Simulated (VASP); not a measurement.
Here is a VASP 6.6.1 calculation.

Contents of INCAR:

```
PREC = Accurate
ENCUT = 500
EDIFF = 1E-6
ISMEAR = 0
SIGMA = 0.2
LREAL = F
LASPH = T
NELM = 120
ALGO = Normal
ISIF = 2
LWAVE = F
LCHARG = F
GGA = PE
NBANDS = 29
GGA_COMPAT = F
```

KPOINTS

```
Automatic mesh
0
Gamma
  4 4 3
```

The input POSCAR:

```
Sc2BSb3
1.0
    4.9916696941     -2.4077968373      0.2361687753
    4.9916696941      2.4077968373      0.2361687753
   -4.2234269411      0.0000000000      5.3137635697
Sc B Sb
2 1 3
Direct
    0.5075884132      0.5075884132      0.2015411171
    0.3808043374      0.3808043374      0.6408065583
    0.2363874615      0.2363874615      0.8418202270
    0.9858544210      0.9858544210      0.4567676561
    0.7418992161      0.7418992161      0.7655819417
    0.1474696908      0.1474696908      0.0934824399
```

Potentials or basis: VASP PAW PBE potentials, release 64 (Sc_sv, B, Sb).

Command:

```console
$ cat potpaw_PBE.64/Sc_sv/POTCAR potpaw_PBE.64/B/POTCAR potpaw_PBE.64/Sb/POTCAR > POTCAR
$ mpirun -np 1 vasp_std > vasp.out
```

Predict the largest force.

0.066 eV/Å.

What does it give for the band gap on the k mesh?

Zero (bands 20 and 21 overlap by 0.60 eV).

Stress tensor (GPa, compression positive):
```
 0.12  0.00 -0.12
 0.00  0.01  0.00
-0.12  0.00  0.21
```

Caveat: the k points lie up to 0.38 Å⁻¹ apart, too coarse for converged energies and pressures of a metal; spin-orbit coupling is left out, which moves the levels of the heavy elements.

Run time: the PBE single point behind this (6 atoms in its input) took 2.3 min on one MPI rank of Intel Xeon 8481C. The host was shared with other jobs.
